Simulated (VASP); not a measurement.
Here is a VASP 6.6.1 calculation.

Contents of INCAR:

```
SYSTEM = Si
PREC = Accurate
ENCUT = 500
EDIFF = 1E-6
ISMEAR = 0
SIGMA = 0.1
LREAL = .FALSE.
LASPH = .TRUE.
NELM = 120
ALGO = Normal
ISIF = 2
LWAVE = .FALSE.
LCHARG = .TRUE.
LELF = .TRUE.
LVHAR = .TRUE.
NBANDS = 11
GGA_COMPAT = .FALSE.
```

KPOINTS

```
Automatic mesh
0
G
  6 6 6
  0 0 0
```

File POSCAR:

```
Si
1.0
    0.0000000000      2.7200000000      2.7200000000
    2.7200000000      0.0000000000      2.7200000000
    2.7200000000      2.7200000000      0.0000000000
Si
2
Direct
    0.0000000000      0.0000000000      0.0000000000
    0.2500000000      0.2500000000      0.2500000000
```

Potentials or basis: VASP PAW LDA potentials, release 64 (Si).

The run is started by

```bash
$ cat potpaw_LDA.64/Si/POTCAR > POTCAR
$ mpirun -np 1 vasp_std > vasp.out
```

(1) Estimate the pressure.

(2) Estimate the band gap on the k mesh.

Answers

(1) -1.8 GPa.

(2) 0.61 eV (least direct gap 2.52 eV).

The LDA single point behind this (2 atoms in its input) took 7 s of wall time on one MPI rank of Intel Xeon 8481C. The host was shared with other jobs, which can slow a run.
